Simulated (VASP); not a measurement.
# WS2 (P6_3/mmc) in VASP: a series of runs

Runs on WS2. Level: PBEsol+D3(BJ). Tasks: single point, relaxation of cell and atoms.

All numbers are computed with VASP 6.6.1; they aren't measurements. Logs are shortened: lines on timing, memory, paths and dates and some standing lists are left out, and cuts for length are marked.

## Step 1: The cell of the first run

Symmetry: P6_3/mmc, No. 194, hexagonal system. Conventional cell: a = 3.131 Å, b = 3.131 Å, c = 12.058 Å, α = 90.00°, β = 90.00°, γ = 120.00°. W (site symmetry -6m2) has 6 S at 2.39 Å and 6 W at 3.13 Å within 3.2 Å. S (site symmetry 3m) has 3 W at 2.39 Å and 7 S at 3.13 to 3.14 Å within 3.2 Å.

## Step 2: Single point, PBEsol+D3(BJ)

INCAR

```
SYSTEM = WS2
ALGO = Normal
EDIFF = 1E-6
ENCUT = 520
GGA = PS
ISIF = 2
ISMEAR = 0
IVDW = 12
LASPH = .True.
LCHARG = .False.
LREAL = .False.
LWAVE = .False.
NBANDS = 35
NELM = 80
PREC = Accurate
SIGMA = 0.02
```

KPOINTS

```
k-points
0
Gamma
  12 12 4
  0 0 0
```

POSCAR

```
WS2
1.0
    3.1314949460      0.0000000000      0.0000000000
   -1.5657474730      2.7119541751      0.0000000000
    0.0000000000      0.0000000000     12.0576852717
W S
2 4
Direct
    0.3333333333      0.6666666667      0.7500000000
    0.6666666667      0.3333333333      0.2500000000
    0.3333333333      0.6666666667      0.1197704222
    0.6666666667      0.3333333333      0.6197704222
    0.3333333333      0.6666666667      0.3802295778
    0.6666666667      0.3333333333      0.8802295778
```

Potentials or basis: VASP PAW PBE potentials, release 64 (W_sv, S).

Run with:

```sh
cat potpaw_PBE.64/W_sv/POTCAR potpaw_PBE.64/S/POTCAR > POTCAR
mpirun -np 1 vasp_std > vasp.out
```

OUTCAR:

```text
SYSTEM = WS2
   EDIFF = 1E-6
   ENCUT = 520
   GGA = PS
   ISIF = 2
   ISMEAR = 0
   IVDW = 12
   LASPH = .True.
   LREAL = .False.
   NELM = 80
   PREC = Accurate
 IVDW          = 12

 ion  position               nearest neighbor table
   1  0.333  0.667  0.750-   4 2.39   6 2.39   4 2.39   6 2.39   4 2.39   6 2.39
   2  0.667  0.333  0.250-   3 2.39   5 2.39   3 2.39   5 2.39   3 2.39   5 2.39
   3  0.333  0.667  0.120-   2 2.39   2 2.39   2 2.39
   4  0.667  0.333  0.620-   1 2.39   1 2.39   1 2.39
   5  0.333  0.667  0.380-   2 2.39   2 2.39   2 2.39
   6  0.667  0.333  0.880-   1 2.39   1 2.39   1 2.39

  LATTYP: Found a hexagonal cell.
 ALAT       =     3.1314949460
 C/A-ratio  =     3.8504565646

  Lattice vectors:

 A1 = (   3.1314949460,   0.0000000000,   0.0000000000)
 A2 = (  -1.5657474730,   2.7119541751,   0.0000000000)
 A3 = (   0.0000000000,   0.0000000000,  12.0576852717)

Analysis of symmetry for initial positions (statically):
=====================================================================
 Subroutine PRICEL returns:
 Original cell was already a primitive cell.

 Routine SETGRP: Setting up the symmetry group for a
 hexagonal supercell.

 Subroutine GETGRP returns: Found 24 space group operations
 (whereof 12 operations were pure point group operations)
 out of a pool of 24 trial point group operations.

The static configuration has the point symmetry D_3d.
 The point group associated with its full space group is D_6h.

Analysis of symmetry for dynamics (positions and initial velocities):
=====================================================================
 Subroutine PRICEL returns:
 Original cell was already a primitive cell.

 Routine SETGRP: Setting up the symmetry group for a
 hexagonal supercell.

 Subroutine GETGRP returns: Found 24 space group operations
 (whereof 12 operations were pure point group operations)
 out of a pool of 24 trial point group operations.

The dynamic configuration has the point symmetry D_3d.
 The point group associated with its full space group is D_6h.

 Subroutine INISYM returns: Found 24 space group operations
 (whereof 12 operations are pure point group operations),
 and found     1 'primitive' translations

----------------------------------------------------------------------------------------

[... 101 lines left out ...]
   LREAL  =      F    real-space projection
   EDIFFG = 0.1E-04   stopping-criterion for IOM
   NSW    =      0    number of steps for IOM
   IBRION =     -1    ionic relax: 0-MD 1-quasi-New 2-CG
   NFREE  =      0    steps in history (QN), initial steepest desc. (CG)
   ISIF   =      2    stress and relaxation
   ISYM   =      2    0-nonsym 1-usesym 2-fastsym
   POTIM  = 0.5000    time-step for ionic-motion
   TEBEG  =    0.0;   TEEND  =   0.0 temperature during run
   PSTRESS=    0.0 pullay stress
   NELECT =      52.0000    total number of electrons
   NUPDOWN=      -1.0000    fix difference up-down
   EMIN   =  10.00;   EMAX   =-10.00  energy-range for DOS
   EFERMI =   0.00;   METHOD = LEGACY
   ISMEAR =     0;   SIGMA  =   0.02  broadening in eV -4-tet -1-fermi 0-gaus
   EFERMI_NEDOS =   21; number of points for ismear=-14 and -15
   IALGO  =     38    algorithm
   IMIX   =      4    mixing-type and parameters
     AMIX     =   0.40;   BMIX     =  1.00
     AMIX_MAG =   1.60;   BMIX_MAG =  1.00
  volume/ion in A,a.u.               =      17.07       115.17
  Fermi-wavevector in a.u.,A,eV,Ry     =   1.306101  2.468172 23.210160  1.705899
  Thomas-Fermi vector in A             =   2.436925
   LORBIT       =      0    0 simple, 1 ext, 2 COOP (PROOUT), +10 PAW based schemes
   GGA     = PS    functional components
   LHFCALC =     F    Hartree Fock is set to
   AEXX    =    0.0000 exact exchange contribution
   IVDW    =    12    specifies the selected vdW correction
   LEPSILON=     F    determine dielectric tensor
   LRPA    =     F    only Hartree local field effects (RPA)
 non-spin polarized calculation
 Gauss-broadening in eV      SIGMA  =   0.02
  energy-cutoff  :      520.00
  volume of cell :      102.40
 maximum number of plane-waves:      2780
 NGX is ok and might be reduce to    24
   NGX = 11   NGY = 11   NGZ = 45

 number of electron      51.9999995 magnetization

 Free energy of the ion-electron system (eV)
  ---------------------------------------------------
  ext. energy  EPLUGINS =         0.00000000
  ---------------------------------------------------
  free energy    TOTEN  =       -50.51801775 eV

  energy without entropy =      -50.51801775  energy(sigma->0) =      -50.51801775

 E-fermi :   8.1498     XC(G=0): -11.3624

 val. band max:        7.9172008966   @ k =   0.0000   0.0000   0.0000
 cond. band min:       8.7465963221   @ k =   0.1667   0.1667   0.0000
 fundamental gap:      0.8293954256
 Fermi energy:         8.1497936827

 k-point     1 :       0.0000    0.0000    0.0000
  band No.  band energies     occupation
      1     -66.6633      2.00000
      2     -66.6632      2.00000
      3     -30.9544      2.00000
      4     -30.9543      2.00000
      5     -30.7445      2.00000
      6     -30.7445      2.00000
[... 901 lines left out ...]
     34      12.0072      0.00000
     35      13.6176      0.00000

 [... further k-points ...]

------------------------ aborting loop because EDIFF is reached ----------------------------------------

 Edisp (eV)   -2.40600

 E8    (eV) :    -1.5604

  FORCE on cell =-STRESS in cart. coord.  units (eV):
  Direction    XX          YY          ZZ          XY          YZ          ZX
  --------------------------------------------------------------------------------------
  -------------------------------------------------------------------------------------
  Total      -1.20475    -1.20475    -1.20955     0.00000     0.00000     0.00000
  in kB     -18.84988   -18.84988   -18.92507     0.00000     0.00000     0.00000
  external pressure =      -18.87 kB  Pullay stress =        0.00 kB

 VOLUME and BASIS-vectors are now :
 -----------------------------------------------------------------------------
  energy-cutoff  :      520.00
  volume of cell :      102.40
      direct lattice vectors                 reciprocal lattice vectors
     3.131494946  0.000000000  0.000000000     0.319336297  0.184368897  0.000000000
    -1.565747473  2.711954175  0.000000000     0.000000000  0.368737794  0.000000000
     0.000000000  0.000000000 12.057685272     0.000000000  0.000000000  0.082934658

 POSITION                                       TOTAL-FORCE (eV/Angst)
 -----------------------------------------------------------------------------------
     -0.00000      1.80797      9.04326         0.000000     -0.000000      0.000000
      1.56575      0.90398      3.01442        -0.000000      0.000000      0.000000
     -0.00000      1.80797      1.44415         0.000000      0.000000     -0.015017
      1.56575      0.90398      7.47300         0.000000      0.000000     -0.015017
     -0.00000      1.80797      4.58469         0.000000      0.000000      0.015017
      1.56575      0.90398     10.61353        -0.000000     -0.000000      0.015017
 -----------------------------------------------------------------------------------
    total drift:                               -0.000000      0.000000     -0.000000

  FREE ENERGIE OF THE ION-ELECTRON SYSTEM (eV)
  ---------------------------------------------------
  free  energy   TOTEN  =       -52.9240178492 eV

  energy  without entropy=      -52.9240178492  energy(sigma->0) =      -52.92401785
```

OSZICAR:

```text
N       E                     dE             d eps       ncg     rms          rms(c)
DAV:   1     0.509012296681E+03    0.50901E+03   -0.28463E+04  4358   0.150E+03
DAV:   2    -0.208181889652E+02   -0.52983E+03   -0.51200E+03  4629   0.414E+02
DAV:   3    -0.522990481912E+02   -0.31481E+02   -0.30960E+02  4933   0.961E+01
DAV:   4    -0.530210276474E+02   -0.72198E+00   -0.71911E+00  4834   0.151E+01
DAV:   5    -0.530349401518E+02   -0.13913E-01   -0.13903E-01  4826   0.223E+00    0.404E+01
DAV:   6    -0.508903497370E+02    0.21446E+01   -0.69605E+00  4574   0.180E+01    0.170E+01
DAV:   7    -0.506642278664E+02    0.22612E+00   -0.24613E+00  4351   0.790E+00    0.650E+00
DAV:   8    -0.505204147431E+02    0.14381E+00   -0.40059E-01  4523   0.431E+00    0.222E+00
DAV:   9    -0.505212175405E+02   -0.80280E-03   -0.51243E-02  4916   0.114E+00    0.119E+00
DAV:  10    -0.505185319473E+02    0.26856E-02   -0.26164E-02  4754   0.105E+00    0.466E-01
DAV:  11    -0.505180332868E+02    0.49866E-03   -0.41017E-03  4377   0.399E-01    0.164E-01
DAV:  12    -0.505180136883E+02    0.19599E-04   -0.15439E-04  4509   0.736E-02    0.764E-02
DAV:  13    -0.505180168611E+02   -0.31729E-05   -0.28842E-05  4660   0.333E-02    0.402E-02
DAV:  14    -0.505180190362E+02   -0.21751E-05   -0.14269E-05  4294   0.215E-02    0.350E-02
DAV:  15    -0.505180177448E+02    0.12914E-05   -0.27792E-06  3205   0.121E-02    0.193E-02
DAV:  16    -0.505180177483E+02   -0.35416E-08   -0.18531E-06  2715   0.570E-03
   1 F= -.52924018E+02 E0= -.52924018E+02  d E =-.358386E-63
```

stdout:

```text
POSCAR found type information on POSCAR W S
 POSCAR found :  2 types and       6 ions
 scaLAPACK will be used
 -----------------------------------------------------------------------------
|                                                                             |
|                                                                             |
|     You enforced a specific xc type in the INCAR file but a different       |
|     I HOPE YOU KNOW WHAT YOU ARE DOING!                                     |
|                                                                             |
 -----------------------------------------------------------------------------

 LDA part: xc-table for (Slater+PW92), standard interpolation
 POSCAR, INCAR and KPOINTS ok, starting setup
 FFT: planning ... GRIDC
 FFT: planning ... GRID_SOFT
 FFT: planning ... GRID
 WAVECAR not read
 entering main loop
```

Run time: 3 min. Hardware: 1 thread of Intel Xeon 6975P-C, shared host; peak memory 0.33 GiB.

What came out:

* Free energy: -52.9240 eV
* Pressure: -1.9 GPa
* Largest force: 0.015 eV/Å
* Band gap on the k mesh: 0.83 eV, indirect (least direct gap 1.88 eV)
* Dispersion energy per atom: -0.401 eV

Forces on the atoms (eV/Å):
```
W    0.000  0.000  0.000
W    0.000  0.000  0.000
S    0.000  0.000 -0.015
S    0.000  0.000 -0.015
S    0.000  0.000  0.015
S    0.000  0.000  0.015
```

Caveat: the PAW data sets were made with another functional, which shifts forces and pressure a little; spin-orbit coupling is left out, which moves the levels of the heavy elements. A k mesh can miss the band edges.

(Part 1 of 2 ends here.)
